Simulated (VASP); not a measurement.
# ZrMo59S119 (a cell with a defect) in VASP: further runs, part 2 of 2

VASP 6.6.1. The steps go on from the part before.

## Step 3: Single point, PBE

File INCAR:

```
SYSTEM = ZrMo59S119
PREC     = Accurate       ! precision mode
ENCUT    = 400            ! plane-wave cutoff, eV
EDIFF    = 1E-6           ! SCF threshold, eV
ISMEAR   = -1             ! smearing method
SIGMA    = 0.01           ! smearing width, eV
LREAL    = Auto         
LASPH    = .TRUE.         ! aspherical terms in the spheres
NELM     = 120            ! most SCF steps
ALGO     = Normal         ! electronic algorithm
ISIF     = 2              ! what is computed and relaxed
LWAVE    = .FALSE.        ! write WAVECAR
LCHARG   = .FALSE.        ! write CHGCAR
GGA      = PE             ! functional
NBANDS   = 871            ! bands
GGA_COMPAT= .FALSE.      
LUSENCCL = .FALSE.
```

File KPOINTS:

```
regular mesh
0
G
  1 1 1
  0 0 0
```

File POSCAR:

```
ZrMo59S119
1.0
   15.6116446600      0.0000001400      0.0000000000
   -0.0000001500     16.2240970400      0.0000000000
    0.0000000000      0.0000000000     12.0827026900
Mo S Zr
59 119 1
Direct
   -0.0007751244      0.2217021380      0.2507532526
    0.1000780534      0.0543665379      0.2507544113
   -0.0002450724      0.1111554619      0.7507159807
    0.0994671654      0.2777268266      0.7506990971
   -0.0005032088      0.5555949264      0.2507326447
    0.0973182577      0.3874421468      0.2506382949
[... 171 lines left out ...]
    0.9027692757      0.9452556180      0.1200817431
    0.6083233567      0.5509710582      0.2438481750
```

Potentials or basis: VASP PAW PBE potentials, release 64 (Mo_sv, S, Zr_sv).

Command:

```bash
$ cat potpaw_PBE.64/Mo_sv/POTCAR potpaw_PBE.64/S/POTCAR potpaw_PBE.64/Zr_sv/POTCAR > POTCAR
$ mpirun -np 1 vasp_gam > vasp.out
```

OUTCAR:

```text
SYSTEM = ZrMo59S119
   PREC = Accurate
   ENCUT = 400
   EDIFF = 1E-6
   ISMEAR = -1
   LREAL = Auto
   LASPH = .TRUE.
   NELM = 120
   ISIF = 2
   GGA = PE

 ion  position               nearest neighbor table
   1  0.999  0.222  0.251-  67 2.38  63 2.38  62 2.39  66 2.39 162 2.40 158 2.40  49 3.09   6 3.09
                            13 3.10  48 3.10  53 3.14   2 3.14
   2  0.100  0.054  0.251-  90 2.38  86 2.38  83 2.39  79 2.39  62 2.40  66 2.40  13 3.09   9 3.09
                            49 3.10  14 3.11  21 3.12   1 3.14
   3  1.000  0.111  0.751- 160 2.39 156 2.39  64 2.39  60 2.39  61 2.39  65 2.39   4 3.12  59 3.12
                            15 3.12  50 3.12  51 3.13  12 3.13
   4  0.099  0.278  0.751-  60 2.39  64 2.39  84 2.39  88 2.39  73 2.39  69 2.39   3 3.12  19 3.12
                            51 3.12   7 3.12  16 3.12  15 3.12
   5  0.999  0.556  0.251- 170 2.38  75 2.38  71 2.39 166 2.39  70 2.40  74 2.40  17 3.06  52 3.07
                            57 3.11  10 3.12  53 3.12   6 3.13
   6  0.097  0.387  0.251-  98 2.38  94 2.38  67 2.39  63 2.39  74 2.39  70 2.39   1 3.09  53 3.10
                            18 3.11  17 3.12   5 3.13  13 3.14
   7  1.000  0.444  0.751-  73 2.39  68 2.39  72 2.39  69 2.39 168 2.39 164 2.39  51 3.12  19 3.12
                            54 3.12   4 3.12  55 3.12   8 3.12
   8  0.100  0.611  0.751-  96 2.39  92 2.39  81 2.39  77 2.39  72 2.39  68 2.39  11 3.12  19 3.12
                            23 3.12  55 3.12   7 3.12  20 3.13
   9  0.002  0.889  0.251-  79 2.38  83 2.38  82 2.39  78 2.39 174 2.39 178 2.39   2 3.09  57 3.10
[... 25 lines left out ...]
  22  0.304  0.720  0.249- 106 2.39 102 2.40 129 2.43  99 2.43  95 2.43 125 2.43  29 3.09  34 3.10
                            33 3.16  10 3.16  17 3.17  21 3.17
  23  0.200  0.778  0.751- 100 2.39  77 2.39 105 2.39 104 2.39  81 2.39 101 2.39  24 3.12   8 3.12
                            20 3.12  12 3.12  35 3.12  11 3.13
  24  0.300  0.944  0.751- 127 2.39 123 2.39 104 2.39  85 2.39 100 2.39  89 2.39  23 3.12  12 3.12
                            15 3.12  27 3.12  36 3.12  35 3.13
  25  0.398  0.220  0.251- 110 2.38 114 2.38 115 2.39 111 2.39  91 2.40  87 2.40  18 3.08  14 3.08
                            26 3.09  30 3.10  13 3.13  37 3.16
  26  0.500  0.057  0.251- 130 2.37 126 2.37 110 2.39 137 2.39 133 2.39 114 2.39  37 3.09  25 3.09
                            44 3.10  33 3.11  14 3.14  38 3.15
  27  0.400  0.111  0.751- 112 2.39  85 2.39 108 2.39 109 2.39 113 2.39  89 2.39  36 3.12  16 3.12
                            28 3.12  39 3.12  24 3.12  15 3.12
  28  0.500  0.278  0.751- 120 2.39 131 2.39 117 2.39 108 2.39 135 2.39 112 2.39  31 3.12  39 3.12
                            27 3.12  40 3.12  16 3.12  42 3.12
  29  0.381  0.544  0.245- 122 2.18  99 2.32 121 2.36  95 2.37 118 2.40  17 2.89  18 2.93  22 3.09
                            30 3.14 179 3.56
  30  0.496  0.386  0.250- 111 2.38 115 2.38 118 2.39 121 2.39 141 2.42 145 2.43  25 3.10  18 3.12
                            37 3.12  29 3.14  41 3.17 179 3.20
  31  0.400  0.445  0.751- 120 2.39 117 2.39  93 2.39  97 2.40 119 2.40 116 2.40  20 3.11  28 3.12
                            42 3.12  19 3.12  32 3.13  16 3.13
  32  0.500  0.611  0.751- 143 2.39 139 2.39 128 2.39 119 2.39 124 2.39 116 2.39  42 3.12  35 3.12
                            43 3.12  20 3.12  31 3.13  46 3.13
  33  0.399  0.892  0.250- 107 2.38 103 2.38 125 2.40 130 2.41 126 2.41 129 2.41  34 2.89  14 3.07
                            21 3.08  26 3.11  22 3.16  44 3.22
  34  0.501  0.744  0.245- 122 2.18 129 2.32 153 2.36 125 2.37 149 2.40  33 2.89  44 2.93  22 3.10
                            45 3.15 179 3.55
  35  0.400  0.778  0.751- 105 2.39 101 2.39 123 2.39 127 2.39 124 2.40 128 2.40  46 3.12  32 3.12
                            23 3.12  24 3.13  36 3.13  20 3.13
  36  0.500  0.945  0.751- 151 2.39 147 2.39 127 2.39 123 2.39 113 2.39 109 2.39  27 3.12  39 3.12
                            47 3.12  24 3.12  46 3.12  35 3.13
  37  0.600  0.221  0.251- 137 2.38 133 2.38 115 2.39 111 2.39 138 2.39 134 2.39  41 3.08  26 3.09
                            38 3.10  30 3.12  48 3.13  25 3.16
  38  0.702  0.058  0.251- 154 2.38 150 2.38 157 2.39 161 2.39 137 2.40 133 2.40  44 3.05  48 3.08
                            37 3.10  49 3.11  56 3.12  26 3.15
  39  0.600  0.112  0.751- 132 2.39 113 2.39 136 2.39 135 2.39 109 2.39 131 2.39  40 3.12  36 3.12
                            28 3.12  27 3.12  50 3.12  47 3.12
  40  0.700  0.278  0.751- 144 2.39 135 2.39 131 2.39 140 2.39 155 2.39 159 2.39  39 3.12  54 3.12
                            51 3.12  42 3.12  28 3.12  50 3.12
  41  0.699  0.386  0.250- 138 2.38 134 2.38 169 2.40 165 2.40 141 2.42 145 2.42 179 3.03  37 3.08
[... 347 lines left out ...]
   LREAL  =      T    real-space projection
   EDIFFG = 0.1E-04   stopping-criterion for IOM
   NSW    =      0    number of steps for IOM
   IBRION =     -1    ionic relax: 0-MD 1-quasi-New 2-CG
   NFREE  =      0    steps in history (QN), initial steepest desc. (CG)
   ISIF   =      2    stress and relaxation
   ISYM   =      2    0-nonsym 1-usesym 2-fastsym
   POTIM  = 0.5000    time-step for ionic-motion
   TEBEG  =    0.0;   TEEND  =   0.0 temperature during run
   PSTRESS=    0.0 pullay stress
   NELECT =    1552.0000    total number of electrons
   NUPDOWN=      -1.0000    fix difference up-down
   EMIN   =  10.00;   EMAX   =-10.00  energy-range for DOS
   EFERMI =   0.00;   METHOD = LEGACY
   ISMEAR =    -1;   SIGMA  =   0.01  broadening in eV -4-tet -1-fermi 0-gaus
   EFERMI_NEDOS =   21; number of points for ismear=-14 and -15
   IALGO  =     38    algorithm
   IMIX   =      4    mixing-type and parameters
     AMIX     =   0.40;   BMIX     =  1.00
     AMIX_MAG =   1.60;   BMIX_MAG =  1.00
  volume/ion in A,a.u.               =      17.10       115.38
  Fermi-wavevector in a.u.,A,eV,Ry     =   1.305512  2.467061 23.189259  1.704362
  Thomas-Fermi vector in A             =   2.436376
   LORBIT       =      0    0 simple, 1 ext, 2 COOP (PROOUT), +10 PAW based schemes
   GGA     = PE    functional components
   LHFCALC =     F    Hartree Fock is set to
   AEXX    =    0.0000 exact exchange contribution
   IVDW    =     0    specifies the selected vdW correction
   LEPSILON=     F    determine dielectric tensor
   LRPA    =     F    only Hartree local field effects (RPA)
 non-spin polarized calculation
  energy-cutoff  :      400.00
  volume of cell :     3060.37
 maximum number of plane-waves:     27791
 NGX is ok and might be reduce to   108
   NGX = 51   NGY = 53   NGZ = 39

 number of electron    1552.0000360 magnetization

 Free energy of the ion-electron system (eV)
  ---------------------------------------------------
  ext. energy  EPLUGINS =         0.00000000
  ---------------------------------------------------
  free energy    TOTEN  =     -1292.84477473 eV

  energy without entropy =    -1292.84476348  energy(sigma->0) =    -1292.84476910

 E-fermi :   8.1540     XC(G=0): -11.0702

 val. band max:        8.0476959557   @ k =   0.0000   0.0000   0.0000
 cond. band min:       8.2602997277   @ k =   0.0000   0.0000   0.0000
 fundamental gap:      0.2126037720
 Fermi energy:         8.1539978426

 k-point     1 :       0.0000    0.0000    0.0000
  band No.  band energies     occupation
      1     -53.5430      2.00000
      2     -53.4137      2.00000
      3     -53.4047      2.00000
      4     -53.4035      2.00000
      5     -53.4020      2.00000
      6     -53.3889      2.00000
[... 780 lines left out ...]
    787       9.1492      0.00000
    788       9.2044      0.00000
 [bands above 788 left out]

------------------------ aborting loop because EDIFF is reached ----------------------------------------

  FORCE on cell =-STRESS in cart. coord.  units (eV):
  Direction    XX          YY          ZZ          XY          YZ          ZX
  --------------------------------------------------------------------------------------
  -------------------------------------------------------------------------------------
  Total      142.3729587    146.3740828     94.2634773      3.4869991     -0.2428238      0.3711183
  in kB       74.5357817     76.6304696     49.3492727      1.8255307     -0.1271243      0.1942897
  external PRESSURE =      66.8385080 kB  Pullay stress =       0.0000000 kB

 VOLUME and BASIS-vectors are now :
 -----------------------------------------------------------------------------
  energy-cutoff  :      400.00
  volume of cell :     3060.37
      direct lattice vectors                 reciprocal lattice vectors
    15.611644660  0.000000140  0.000000000     0.064054750  0.000000001 -0.000000000
    -0.000000150 16.224097040  0.000000000    -0.000000001  0.061636712  0.000000000
     0.000000000  0.000000000 12.082702690     0.000000000 -0.000000000  0.082762940

 POSITION                                       TOTAL-FORCE (eV/Angst)
 -----------------------------------------------------------------------------------
     15.59954      3.59692      3.02978         0.003674      0.005141      0.002756
      1.56238      0.88205      3.02979        -0.002313      0.007137      0.003102
     15.60782      1.80340      9.07068        -0.000939      0.000715     -0.000843
      1.55285      4.50587      9.07047         0.003040     -0.000389     -0.000606
     15.60379      9.01403      3.02953         0.005571      0.001717      0.002211
      1.51930      6.28590      3.02839         0.020611      0.008453     -0.002344
[... 171 lines left out ...]
     14.09371     15.33592      1.45091        -0.011898     -0.003090      0.018876
      9.49693      8.93901      2.94635         0.104694     -0.028441     -0.295445
 -----------------------------------------------------------------------------------
    total drift:                                0.002708      0.000514     -0.006696

  FREE ENERGIE OF THE ION-ELECTRON SYSTEM (eV)
  ---------------------------------------------------
  free  energy   TOTEN  =     -1292.8447747263 eV

  energy  without entropy=    -1292.8447634801  energy(sigma->0) =    -1292.84476910
```

Wall time 5.3 min (1 × NVIDIA H100 80GB with 1 thread of AMD EPYC 7R13 (Zen 3), shared host); peak memory 2.5 GiB.

What came out:

```yaml
Free_energy: -1292.8448 eV
Pressure: 6.7 GPa
Largest_force: 2.511 eV/Å
```

Stress tensor (GPa, compression positive):
```
 7.45  0.18  0.02
 0.18  7.66 -0.01
 0.02 -0.01  4.93
```

Levels at points of the mesh, in eV from the Fermi level:
```csv
k point,band 772,band 773,band 774,band 775,band 776,band 777,band 778,band 779,band 780,band 781
"(0.00, 0.00, 0.00)",-0.82,-0.70,-0.63,-0.50,-0.11,0.11,0.54,0.55,0.77,0.82
```

Caveat: the k points lie up to 0.52 Å⁻¹ apart.

## Step 4: Single point, PBE

File INCAR:

```
SYSTEM = ZrMo59S119
ALGO = Normal
EDIFF = 1E-6
ENCUT = 400
GGA = PE
GGA_COMPAT = .False.
ISIF = 2
ISMEAR = -1
LASPH = .True.
LCHARG = .False.
LREAL = Auto
LUSENCCL = .False.
LWAVE = .False.
NBANDS = 871
NELM = 120
PREC = Accurate
SIGMA = 0.01
```

File KPOINTS:

```
k-points
0
Gamma
  1 1 1
  0 0 0
```

File POSCAR:

```
ZrMo59S119
1.0
   15.6116446600      0.0000001400      0.0000000000
   -0.0000001500     16.2240970400      0.0000000000
    0.0000000000      0.0000000000     12.0827026900
Mo S Zr
59 119 1
Direct
   -0.0006159483      0.2218845826      0.2512019105
    0.1000799110      0.0548341140      0.2511817164
   -0.0002349518      0.1111709943      0.7510504258
    0.0995238539      0.2777463038      0.7509562416
   -0.0000194032      0.5558190374      0.2508856733
    0.0980498270      0.3880465564      0.2507845370
[... 171 lines left out ...]
    0.9022035441      0.9451443637      0.1207603164
    0.6012011731      0.5549886625      0.2422316493
```

Potentials or basis: VASP PAW PBE potentials, release 64 (Mo_sv, S, Zr_sv).

Command:

```bash
$ cat potpaw_PBE.64/Mo_sv/POTCAR potpaw_PBE.64/S/POTCAR potpaw_PBE.64/Zr_sv/POTCAR > POTCAR
$ mpirun -np 1 vasp_gam > vasp.out
```

OUTCAR:

```text
SYSTEM = ZrMo59S119
   EDIFF = 1E-6
   ENCUT = 400
   GGA = PE
   ISIF = 2
   ISMEAR = -1
   LASPH = .True.
   LREAL = Auto
   NELM = 120
   PREC = Accurate

 ion  position               nearest neighbor table
   1  0.999  0.222  0.251-  67 2.38  63 2.39  66 2.39  62 2.39 162 2.39 158 2.39  49 3.10   6 3.10
                            13 3.11  48 3.11   2 3.13  53 3.14
   2  0.100  0.055  0.251-  90 2.39  86 2.39  83 2.39  66 2.39  79 2.39  62 2.39  13 3.10   9 3.10
                            49 3.11  14 3.11  21 3.12   1 3.13
   3  1.000  0.111  0.751- 156 2.39 160 2.39  64 2.39  60 2.39  61 2.39  65 2.39   4 3.12  59 3.12
                            15 3.12  50 3.12  51 3.13  12 3.13
   4  0.100  0.278  0.751-  60 2.39  84 2.39  64 2.39  88 2.39  73 2.39  69 2.39   3 3.12  51 3.12
                            19 3.12   7 3.12  16 3.12  15 3.12
   5  1.000  0.556  0.251- 170 2.38  71 2.38 166 2.39  75 2.39  70 2.40  74 2.40  17 3.08  52 3.09
                            57 3.12  10 3.12   6 3.12  53 3.13
   6  0.098  0.388  0.251-  94 2.38  98 2.38  74 2.39  67 2.39  63 2.39  70 2.39   1 3.10  53 3.11
                            18 3.12   5 3.12  17 3.12  13 3.13
   7  1.000  0.444  0.751-  69 2.39  68 2.39  73 2.39 164 2.39 168 2.39  72 2.39  51 3.12  19 3.12
                            54 3.12   4 3.12   8 3.12  55 3.12
   8  0.100  0.611  0.751-  96 2.39  92 2.39  68 2.39  77 2.39  72 2.39  81 2.39  19 3.12   7 3.12
                            11 3.12  23 3.12  55 3.12  20 3.13
   9  0.002  0.889  0.251-  83 2.39  79 2.39  82 2.39  78 2.39 178 2.39 174 2.39   2 3.10  57 3.11
[... 218 lines left out ...]
 177  0.803  0.780  0.121-  56 2.38  45 2.39  57 2.39
 178  0.902  0.945  0.121-  56 2.39  49 2.39   9 2.39
 179  0.601  0.555  0.242- 122 2.39 145 2.47 146 2.47 141 2.49 142 2.49  41 3.14  52 3.14  30 3.18
                            45 3.18  34 3.27  29 3.28

  LATTYP: Found a simple orthorhombic cell.
 ALAT       =    12.0827026900
 B/A-ratio  =     1.2920656132
 C/A-ratio  =     1.3427539729

  Lattice vectors:

 A1 = (   0.0000000000,   0.0000000000,  12.0827026900)
 A2 = (  15.6116446600,   0.0000001400,   0.0000000000)
 A3 = (  -0.0000001500,  16.2240970400,   0.0000000000)

Analysis of symmetry for initial positions (statically):
[... 204 lines left out ...]
   LEPSILON=     F    determine dielectric tensor
   LRPA    =     F    only Hartree local field effects (RPA)
 non-spin polarized calculation
  energy-cutoff  :      400.00
  volume of cell :     3060.37
 maximum number of plane-waves:     27791
 NGX is ok and might be reduce to   108
   NGX = 51   NGY = 53   NGZ = 39

 number of electron    1552.0000321 magnetization

 Free energy of the ion-electron system (eV)
  ---------------------------------------------------
  ext. energy  EPLUGINS =         0.00000000
  ---------------------------------------------------
  free energy    TOTEN  =     -1294.41342837 eV

  energy without entropy =    -1294.41324492  energy(sigma->0) =    -1294.41333664

 E-fermi :   8.0702     XC(G=0): -11.0773

 val. band max:        7.9949523534   @ k =   0.0000   0.0000   0.0000
 cond. band min:       8.1455020918   @ k =   0.0000   0.0000   0.0000
 fundamental gap:      0.1505497384
 Fermi energy:         8.0702272226

 k-point     1 :       0.0000    0.0000    0.0000
  band No.  band energies     occupation
      1     -53.4696      2.00000
      2     -53.4583      2.00000
      3     -53.4561      2.00000
      4     -53.4554      2.00000
      5     -53.4538      2.00000
      6     -53.4447      2.00000
[... 780 lines left out ...]
    787       9.1905      0.00000
    788       9.2297      0.00000
 [bands above 788 left out]

------------------------ aborting loop because EDIFF is reached ----------------------------------------

  FORCE on cell =-STRESS in cart. coord.  units (eV):
  Direction    XX          YY          ZZ          XY          YZ          ZX
  --------------------------------------------------------------------------------------
  -------------------------------------------------------------------------------------
  Total      135.3476139    136.6350651     86.0731813      0.8936138     -0.1939895      0.3433446
  in kB       70.8578391     71.5318518     45.0614493      0.4678290     -0.1015583      0.1797494
  external PRESSURE =      62.4837134 kB  Pullay stress =       0.0000000 kB

 VOLUME and BASIS-vectors are now :
 -----------------------------------------------------------------------------
  energy-cutoff  :      400.00
  volume of cell :     3060.37
      direct lattice vectors                 reciprocal lattice vectors
    15.611644660  0.000000140  0.000000000     0.064054750  0.000000001 -0.000000000
    -0.000000150 16.224097040  0.000000000    -0.000000001  0.061636712  0.000000000
     0.000000000  0.000000000 12.082702690     0.000000000 -0.000000000  0.082762940

 POSITION                                       TOTAL-FORCE (eV/Angst)
 -----------------------------------------------------------------------------------
     15.60203      3.59988      3.03520         0.012122      0.008749      0.001149
      1.56241      0.88963      3.03495         0.003914      0.018163      0.000944
     15.60798      1.80365      9.07472        -0.001141      0.000666     -0.003090
      1.55373      4.50618      9.07358         0.001919      0.001200     -0.004487
     15.61134      9.01766      3.03138         0.021007      0.008671     -0.009014
      1.53072      6.29571      3.03015         0.033702      0.027809     -0.008242
[... 171 lines left out ...]
     14.08488     15.33411      1.45911        -0.026120     -0.003777      0.019731
      9.38574      9.00419      2.92681        -0.262278      0.153506     -0.038248
 -----------------------------------------------------------------------------------
    total drift:                                0.004155     -0.005077     -0.005307

  FREE ENERGIE OF THE ION-ELECTRON SYSTEM (eV)
  ---------------------------------------------------
  free  energy   TOTEN  =     -1294.4134283663 eV

  energy  without entropy=    -1294.4132449174  energy(sigma->0) =    -1294.41333664
```

stdout:

```text
Offloading initialized ...    1 GPUs detected
 POSCAR found type information on POSCAR MoS Zr
 POSCAR found :  3 types and     179 ions
 scaLAPACK will be used selectively (only on CPU)
 LDA part: xc-table for (Slater+PW92), standard interpolation
 POSCAR, INCAR and KPOINTS ok, starting setup
 FFT: planning ... GRIDC
 FFT: planning ... GRID_SOFT
 FFT: planning ... GRID
 WAVECAR not read
 entering main loop
```

Run time: 5.9 min. Hardware: 1 × NVIDIA H100 80GB with 1 thread of AMD EPYC 7R13 (Zen 3), shared host; peak memory 2.5 GiB.

What came out:

```
Free energy   : -1294.4134 eV
Pressure      : 6.2 GPa
Largest force : 1.453 eV/Å
```

Stress tensor (GPa, compression positive):
```
 7.09  0.05  0.02
 0.05  7.15 -0.01
 0.02 -0.01  4.51
```

Levels at points of the mesh, in eV from the Fermi level:
| k point | band 774 | band 775 | band 776 | band 777 | band 778 | band 779 |
| --- | --- | --- | --- | --- | --- | --- |
| (0.00, 0.00, 0.00) | -0.47 | -0.45 | -0.08 | 0.08 | 0.68 | 0.85 |

Caveat: the k points lie up to 0.52 Å⁻¹ apart.

## Step 5: Summary

| cell | pressure (GPa) | largest force (eV/Å) |
| --- | --- | --- |
| as given, atomic positions A | 6.7 | 2.51 |
| as given, atomic positions B | 6.7 | 2.51 |
| as given, atomic positions C | 6.2 | 1.45 |

Alike in all rows: task single point; level PBE; potentials or basis VASP PAW PBE potentials, release 64 (Mo_sv, S, Zr_sv); no spin polarisation; k mesh 1 × 1 × 1; cutoff (eV) 400; smearing fermi-dirac 0.01 eV.

Caveats: all runs use coarse meshes.

Total energies depend on the potentials used, so only differences within one code and one set of settings carry meaning.
